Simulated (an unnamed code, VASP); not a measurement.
# AlIn3As4 in VASP and in the unnamed code

```
Al In As
1.0
     4.04806    0.00000    0.00000
     0.00000    4.04806    0.00000
     0.00000    0.00000   11.44965
Al In As
1 3 4
Cartesian
  0.0000 0.0000 0.0000
  2.0240 2.0240 2.8624
  0.0000 0.0000 5.7248
  2.0240 2.0240 8.5872
  2.0240 0.0000 1.4312
  0.0000 2.0240 4.2936
  2.0240 0.0000 7.1560
  0.0000 2.0240 10.0184
```

Alike in both runs: task relaxation of cell and atoms; functional PBE; k mesh 4 × 4 × 2; occupations gaussian, width 0.1 eV; no spin polarisation.

|  | VASP | unnamed code |
| --- | --- | --- |
| version | VASP 6.6.1 | unnamed code |
| potentials or method | VASP PAW PBE potentials, release 64 (Al, In_d, As), cutoff 600 eV | scalar-relativistic, plane waves, PAW |
| valence electrons in the cell | 62 | 102 |

|  | VASP | unnamed code | unnamed code less VASP |
| --- | --- | --- | --- |
| gap on the k mesh at the Fermi level, each at its own relaxed structure (eV) | none | none | - |
| relaxed volume (Å³/atom) | 27.99 | 28.03 | +0.047 |
| relaxed length of the cell vector where the two differ most in proportion (Å) | 12.030 | 12.056 | +0.0255 |

A gap of «none» marks a metal or a gap that the smearing closes. VASP's potentials hold 62 valence electrons a cell and the unnamed code's 102, so a difference there can come from the potentials and not from the codes.

The k mesh is coarse, so the values compare programs but aren't converged. Noted on VASP's run: the volume moved by over 15 %.

Cost of the runs:

- unnamed code: 58 s of wall time on 1 thread of an Intel Xeon at 2.7 GHz, started by `dft run input.yaml --threads 1 --pin off --max-ram 2560MiB --backend cpu --events-out ev --progress --plain --runs-dir out`.

Each time is that of a single run on a host shared with other jobs, which can slow it. The unnamed code's time covers its whole relaxation, of 5 steps. The unnamed code was a development build. These times show the scale of the cost.
